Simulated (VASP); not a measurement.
Input of a VASP 6.6.1 run:

The input INCAR:

```
SYSTEM = PbSe
PREC = Accurate ; ENCUT = 500
EDIFF = 1E-6 ; ISMEAR = 0
SIGMA = 0.01 ; LREAL = .FALSE.
LASPH = .TRUE. ; NELM = 120
ALGO = Normal ; ISIF = 2
LWAVE = .FALSE. ; LCHARG = .FALSE.
GGA = PE ; NBANDS = 17
GGA_COMPAT = .FALSE.
```

Contents of KPOINTS:

```
regular mesh
0
G
  6 6 6
  0 0 0
```

The input POSCAR:

```
PbSe
1.0
    0.0000000000      3.1689923850      3.1689923850
    3.1689923850      0.0000000000      3.1689923850
    3.1689923850      3.1689923850      0.0000000000
Pb Se
1 1
Direct
    0.0000000000      0.0000000000      0.0000000000
    0.5000000000      0.5000000000      0.5000000000
```

Potentials or basis: VASP PAW PBE potentials, release 64 (Pb_d, Se).

Launch:

```sh
$ cat potpaw_PBE.64/Pb_d/POTCAR potpaw_PBE.64/Se/POTCAR > POTCAR
$ mpirun -np 1 vasp_std > vasp.out
```

(1) What does it give for the band gap on the k mesh?

(2) Estimate the pressure.

Results:

(1) 0.59 eV.

(2) -2.4 GPa.

Caveat: spin-orbit coupling is left out, which moves the levels of the heavy elements.

Run time: the PBE single point behind this (2 atoms in its input) needed 35 s (wall time) on one MPI rank of Intel Xeon 8259CL. The host was shared with other jobs.
